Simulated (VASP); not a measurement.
# CdI2 in VASP: single point with PBEsol

Aim: the single point of CdI2 with PBEsol.

All numbers are computed with VASP 6.6.1; they aren't measurements. Logs are shortened: lines on timing, memory, paths and dates and some standing lists are left out, and cuts for length are marked.

**1. The cell of the first run**

The cell holds a slab with vacuum, 3 atoms: a = 4.301 Å, b = 4.301 Å, c = 18.000 Å, α = 90.00°, β = 90.00°, γ = 120.00°.

**2. Single point, PBEsol**

File INCAR:

```
SYSTEM = CdI2
PREC = Accurate
ENCUT = 400
EDIFF = 1E-6
ISMEAR = -1
SIGMA = 0.05
LREAL = .FALSE.
LASPH = .TRUE.
NELM = 120
ALGO = Normal
ISIF = 2
LWAVE = .FALSE.
LCHARG = .TRUE.
GGA = PS
LELF = .TRUE.
LVHAR = .TRUE.
NBANDS = 20
GGA_COMPAT = .FALSE.
NELMDL = -8
```

File KPOINTS:

```
regular mesh
0
G
  9 9 1
  0 0 0
```

File POSCAR:

```
CdI2
1.0
    4.3013202749     -0.0000002887      0.0000000000
   -2.1506598875      3.7250527723      0.0000000000
    0.0000000000      0.0000000000     18.0000000000
Cd I
1 2
Direct
    0.0000000000      0.0000000000      0.5000000000
    0.3333330000      0.6666670000      0.5926440000
    0.6666670000      0.3333330000      0.4073560000
```

Potentials or basis: VASP PAW PBE potentials, release 64 (Cd, I).

Started as:

```bash
$ cat potpaw_PBE.64/Cd/POTCAR potpaw_PBE.64/I/POTCAR > POTCAR
$ mpirun -np 1 vasp_std > vasp.out
```

OUTCAR:

```text
SYSTEM = CdI2
   PREC = Accurate
   ENCUT = 400
   EDIFF = 1E-6
   ISMEAR = -1
   LREAL = .FALSE.
   LASPH = .TRUE.
   NELM = 120
   ISIF = 2
   GGA = PS
   NELMDL = -8

 ion  position               nearest neighbor table
   1  0.000  0.000  0.500-   2 2.99   3 2.99   3 2.99   2 2.99   3 2.99   2 2.99
   2  0.333  0.667  0.593-   1 2.99   1 2.99   1 2.99
   3  0.667  0.333  0.407-   1 2.99   1 2.99   1 2.99

  LATTYP: Found a hexagonal cell.
 ALAT       =     4.3013202749
 C/A-ratio  =     4.1847616196

  Lattice vectors:

 A1 = (   4.3013202749,  -0.0000002887,   0.0000000000)
 A2 = (  -2.1506598875,   3.7250527723,   0.0000000000)
 A3 = (   0.0000000000,   0.0000000000,  18.0000000000)

Analysis of symmetry for initial positions (statically):
=====================================================================
 Subroutine PRICEL returns:
 Original cell was already a primitive cell.

 Routine SETGRP: Setting up the symmetry group for a
 hexagonal supercell.

 Subroutine GETGRP returns: Found 12 space group operations
 (whereof 12 operations were pure point group operations)
 out of a pool of 24 trial point group operations.

The static configuration has the point symmetry D_3d.

Analysis of symmetry for dynamics (positions and initial velocities):
=====================================================================
 Subroutine PRICEL returns:
 Original cell was already a primitive cell.

 Routine SETGRP: Setting up the symmetry group for a
 hexagonal supercell.

 Subroutine GETGRP returns: Found 12 space group operations
 (whereof 12 operations were pure point group operations)
 out of a pool of 24 trial point group operations.

The dynamic configuration has the point symmetry D_3d.

 Subroutine INISYM returns: Found 12 space group operations
 (whereof 12 operations are pure point group operations),
 and found     1 'primitive' translations

----------------------------------------------------------------------------------------

                                     Primitive cell

  volume of cell :     288.4076

  direct lattice vectors                    reciprocal lattice vectors
     4.301320275 -0.000000289  0.000000000     0.232486766  0.134226276  0.000000000
    -2.150659887  3.725052772  0.000000000     0.000000018  0.268452583  0.000000000
     0.000000000  0.000000000 18.000000000     0.000000000  0.000000000  0.055555556

  length of vectors
     4.301320275  4.301320275 18.000000000     0.268452583  0.268452583  0.055555556

  position of ions in fractional coordinates (direct lattice)
     0.000000000  0.000000000  0.500000000
     0.333333000  0.666667000  0.592644000
     0.666667000  0.333333000  0.407356000

  ion indices of the primitive-cell ions
   primitive index   ion index
                 1           1
                 2           2
                 3           3

----------------------------------------------------------------------------------------

 KPOINTS: regular mesh

Automatic generation of k-mesh.
 Grid dimensions read from file:
 generate k-points for:    9    9    1

 Generating k-lattice:

  Cartesian coordinates                     Fractional coordinates (reciprocal lattice)
     0.025831863  0.014914031  0.000000000     0.111111111 -0.000000000  0.000000000
     0.000000002  0.029828065  0.000000000    -0.000000000  0.111111111  0.000000000
     0.000000000  0.000000000  0.055555556     0.000000000  0.000000000  1.000000000

  Length of vectors
     0.029828065  0.029828065  0.055555556

  Shift w.r.t. Gamma in fractional coordinates (k-lattice)
     0.000000000  0.000000000  0.000000000

 Subroutine IBZKPT returns following result:
 ===========================================

 Found     12 irreducible k-points:

 Following reciprocal coordinates:
            Coordinates               Weight
  0.000000  0.000000  0.000000      1.000000
  0.111111  0.000000  0.000000      6.000000
  0.222222  0.000000  0.000000      6.000000
  0.333333  0.000000  0.000000      6.000000
  0.444444  0.000000  0.000000      6.000000
  0.111111  0.111111  0.000000      6.000000
  0.222222  0.111111  0.000000     12.000000
  0.333333  0.111111  0.000000     12.000000
  0.444444  0.111111  0.000000      6.000000
  0.222222  0.222222  0.000000      6.000000
  0.333333  0.222222  0.000000     12.000000
  0.333333  0.333333  0.000000      2.000000
   k-points           NKPTS =     12   k-points in BZ     NKDIM =     12   number of bands    NBANDS=     20
   number of dos      NEDOS =    301   number of ions     NIONS =      3
   total plane-waves  NPLWV =  94080
   dimension x,y,z NGX =    28 NGY =   28 NGZ =  120
   dimension x,y,z NGXF=    56 NGYF=   56 NGZF=  240
   ions per type =               1   2
   NGX,Y,Z   is equivalent  to a cutoff of  10.82, 10.82, 11.08 a.u.
   NGXF,Y,Z  is equivalent  to a cutoff of  21.64, 21.64, 22.17 a.u.
 SYSTEM =  CdI2
   PREC   = accura    normal or accurate (medium, high low for compatibility)
   ISTART =      0    job   : 0-new  1-cont  2-samecut
   ICHARG =      2    charge: 1-file 2-atom 10-const
   ISPIN  =      1    spin polarized calculation?
   LNONCOLLINEAR =      F non collinear calculations
   LSORBIT =      F    spin-orbit coupling
   LASPH  =      T    aspherical Exc in radial PAW
   ENCUT  =  400.0 eV  29.40 Ry    5.42 a.u.   7.01  7.01 29.35*2*pi/ulx,y,z
   NELM   =    120;   NELMIN=  2; NELMDL= -8     # of ELM steps
   EDIFF  = 0.1E-05   stopping-criterion for ELM
   LREAL  =      F    real-space projection
   EDIFFG = 0.1E-04   stopping-criterion for IOM
   NSW    =      0    number of steps for IOM
   IBRION =     -1    ionic relax: 0-MD 1-quasi-New 2-CG
   NFREE  =      0    steps in history (QN), initial steepest desc. (CG)
   ISIF   =      2    stress and relaxation
   ISYM   =      2    0-nonsym 1-usesym 2-fastsym
   POTIM  = 0.5000    time-step for ionic-motion
   TEBEG  =    0.0;   TEEND  =   0.0 temperature during run
   PSTRESS=    0.0 pullay stress
   NELECT =      26.0000    total number of electrons
   NUPDOWN=      -1.0000    fix difference up-down
   EMIN   =  10.00;   EMAX   =-10.00  energy-range for DOS
   EFERMI =   0.00;   METHOD = LEGACY
   ISMEAR =    -1;   SIGMA  =   0.05  broadening in eV -4-tet -1-fermi 0-gaus
   EFERMI_NEDOS =   21; number of points for ismear=-14 and -15
   IALGO  =     38    algorithm
   IMIX   =      4    mixing-type and parameters
     AMIX     =   0.40;   BMIX     =  1.00
     AMIX_MAG =   1.60;   BMIX_MAG =  1.00
  volume/ion in A,a.u.               =      96.14       648.76
  Fermi-wavevector in a.u.,A,eV,Ry     =   0.734058  1.387168  7.331379  0.538841
  Thomas-Fermi vector in A             =   1.826918
   LORBIT       =      0    0 simple, 1 ext, 2 COOP (PROOUT), +10 PAW based schemes
   GGA     = PS    functional components
   LHFCALC =     F    Hartree Fock is set to
   AEXX    =    0.0000 exact exchange contribution
   IVDW    =     0    specifies the selected vdW correction
   LEPSILON=     F    determine dielectric tensor
   LRPA    =     F    only Hartree local field effects (RPA)
 non-spin polarized calculation
  energy-cutoff  :      400.00
  volume of cell :      288.41
 maximum number of plane-waves:      5277
 NGX is ok and might be reduce to    28
   NGX = 13   NGY = 13   NGZ = 59

 number of electron      26.0000013 magnetization

 Free energy of the ion-electron system (eV)
  ---------------------------------------------------
  ext. energy  EPLUGINS =         0.00000000
  ---------------------------------------------------
  free energy    TOTEN  =        -6.33596693 eV

  energy without entropy =       -6.33596693  energy(sigma->0) =       -6.33596693

 E-fermi :  -2.2556     XC(G=0):  -3.6982

 val. band max:       -3.3760298794   @ k =   0.1111   0.0000   0.0000
 cond. band min:      -0.8101042051   @ k =   0.4444   0.0000   0.0000
 fundamental gap:      2.5659256743
 Fermi energy:        -2.2555815135

 k-point     1 :       0.0000    0.0000    0.0000
  band No.  band energies     occupation
      1     -15.2822      2.00000
      2     -14.7286      2.00000
      3     -10.8060      2.00000
      4     -10.8060      2.00000
      5     -10.6732      2.00000
      6     -10.5979      2.00000
[... 12 lines left out ...]
     19       2.7930      0.00000
     20       3.9194      0.00000

 k-point     2 :       0.1111    0.0000    0.0000
  band No.  band energies     occupation
      1     -15.2263      2.00000
      2     -14.7183      2.00000
      3     -10.7968      2.00000
      4     -10.7768      2.00000
      5     -10.6620      2.00000
      6     -10.6013      2.00000
[... 12 lines left out ...]
     19       3.0486      0.00000
     20       4.1509      0.00000

 k-point     3 :       0.2222    0.0000    0.0000
  band No.  band energies     occupation
      1     -15.0765      2.00000
      2     -14.6934      2.00000
      3     -10.7785      2.00000
      4     -10.7066      2.00000
      5     -10.6296      2.00000
      6     -10.6034      2.00000
[... 12 lines left out ...]
     19       3.5850      0.00000
     20       4.0926      0.00000

 k-point     4 :       0.3333    0.0000    0.0000
  band No.  band energies     occupation
      1     -14.8878      2.00000
      2     -14.6693      2.00000
      3     -10.7676      2.00000
      4     -10.6793      2.00000
      5     -10.5970      2.00000
      6     -10.5641      2.00000
[... 12 lines left out ...]
     19       3.7126      0.00000
     20       4.3626      0.00000

 k-point     5 :       0.4444    0.0000    0.0000
  band No.  band energies     occupation
      1     -14.7401      2.00000
      2     -14.6681      2.00000
      3     -10.7660      2.00000
      4     -10.6879      2.00000
      5     -10.5839      2.00000
      6     -10.5427      2.00000
[... 12 lines left out ...]
     19       4.5158      0.00000
     20       5.0395      0.00000

 k-point     6 :       0.1111    0.1111    0.0000
  band No.  band energies     occupation
      1     -15.1233      2.00000
      2     -14.7006      2.00000
      3     -10.7819      2.00000
      4     -10.7250      2.00000
      5     -10.6436      2.00000
      6     -10.6039      2.00000
[... 12 lines left out ...]
     19       3.4844      0.00000
     20       4.2372      0.00000

 k-point     7 :       0.2222    0.1111    0.0000
  band No.  band energies     occupation
      1     -14.9533      2.00000
      2     -14.6755      2.00000
      3     -10.7624      2.00000
      4     -10.6700      2.00000
      5     -10.6136      2.00000
      6     -10.5818      2.00000
[... 12 lines left out ...]
     19       3.8865      0.00000
     20       4.1841      0.00000

 k-point     8 :       0.3333    0.1111    0.0000
  band No.  band energies     occupation
      1     -14.7847      2.00000
      2     -14.6602      2.00000
      3     -10.7485      2.00000
      4     -10.6708      2.00000
      5     -10.5897      2.00000
      6     -10.5555      2.00000
[... 12 lines left out ...]
     19       4.1908      0.00000
     20       4.8441      0.00000

 k-point     9 :       0.4444    0.1111    0.0000
  band No.  band energies     occupation
      1     -14.6958      2.00000
      2     -14.6727      2.00000
      3     -10.7428      2.00000
      4     -10.6769      2.00000
      5     -10.5808      2.00000
      6     -10.5470      2.00000
[... 12 lines left out ...]
     19       5.0637      0.00000
     20       5.0931      0.00000

 k-point    10 :       0.2222    0.2222    0.0000
  band No.  band energies     occupation
      1     -14.8028      2.00000
      2     -14.6571      2.00000
      3     -10.7294      2.00000
      4     -10.6476      2.00000
      5     -10.6047      2.00000
      6     -10.5553      2.00000
[... 12 lines left out ...]
     19       4.0016      0.00000
     20       4.4637      0.00000

 k-point    11 :       0.3333    0.2222    0.0000
  band No.  band energies     occupation
      1     -14.6913      2.00000
      2     -14.6526      2.00000
      3     -10.6909      2.00000
      4     -10.6465      2.00000
      5     -10.5843      2.00000
      6     -10.5574      2.00000
[... 12 lines left out ...]
     19       4.7225      0.00000
     20       5.0832      0.00000

 k-point    12 :       0.3333    0.3333    0.0000
  band No.  band energies     occupation
      1     -14.6517      2.00000
      2     -14.6517      2.00000
      3     -10.6350      2.00000
      4     -10.6350      2.00000
      5     -10.5704      2.00000
      6     -10.5553      2.00000
[... 12 lines left out ...]
     19       4.8951      0.00000
     20       4.9549      0.00000

------------------------ aborting loop because EDIFF is reached ----------------------------------------

  FORCE on cell =-STRESS in cart. coord.  units (eV):
  Direction    XX          YY          ZZ          XY          YZ          ZX
  --------------------------------------------------------------------------------------
  -------------------------------------------------------------------------------------
  Total       -0.6997074     -0.6997074     -0.0733864      0.0000000      0.0000000      0.0000000
  in kB       -3.8870521     -3.8870521     -0.4076802      0.0000000      0.0000000      0.0000000
  external PRESSURE =      -2.7272615 kB  Pullay stress =       0.0000000 kB

 VOLUME and BASIS-vectors are now :
 -----------------------------------------------------------------------------
  energy-cutoff  :      400.00
  volume of cell :      288.41
      direct lattice vectors                 reciprocal lattice vectors
     4.301320275 -0.000000289  0.000000000     0.232486766  0.134226276  0.000000000
    -2.150659887  3.725052772  0.000000000     0.000000018  0.268452583  0.000000000
     0.000000000  0.000000000 18.000000000     0.000000000  0.000000000  0.055555556

 POSITION                                       TOTAL-FORCE (eV/Angst)
 -----------------------------------------------------------------------------------
      0.00000      0.00000      9.00000        -0.000000      0.000000     -0.000000
     -0.00000      2.48337     10.66759         0.000000      0.000000      0.017567
      2.15066      1.24168      7.33241         0.000000     -0.000000     -0.017567
 -----------------------------------------------------------------------------------
    total drift:                               -0.000000     -0.000000      0.000000

  FREE ENERGIE OF THE ION-ELECTRON SYSTEM (eV)
  ---------------------------------------------------
  free  energy   TOTEN  =        -6.3359669258 eV

  energy  without entropy=       -6.3359669257  energy(sigma->0) =       -6.33596693
```

Wall time 76 s (1 thread of Intel Xeon (Emerald Rapids), shared host); peak memory 0.29 GiB.

What came out:

```
Free energy            : -6.3360 eV
Largest force          : 0.018 eV/Å
Band gap on the k mesh : 2.57 eV (least direct gap 2.72 eV)
```

Forces in eV/Å, atoms in the order of the input:
```
Cd   0.000  0.000  0.000
I    0.000  0.000  0.018
I    0.000  0.000 -0.018
```

Caveat: there is no dipole correction, which matters where the two faces differ; the PAW data sets were made with another functional, which shifts forces and pressure a little; spin-orbit coupling is left out, which moves the levels of the heavy elements.
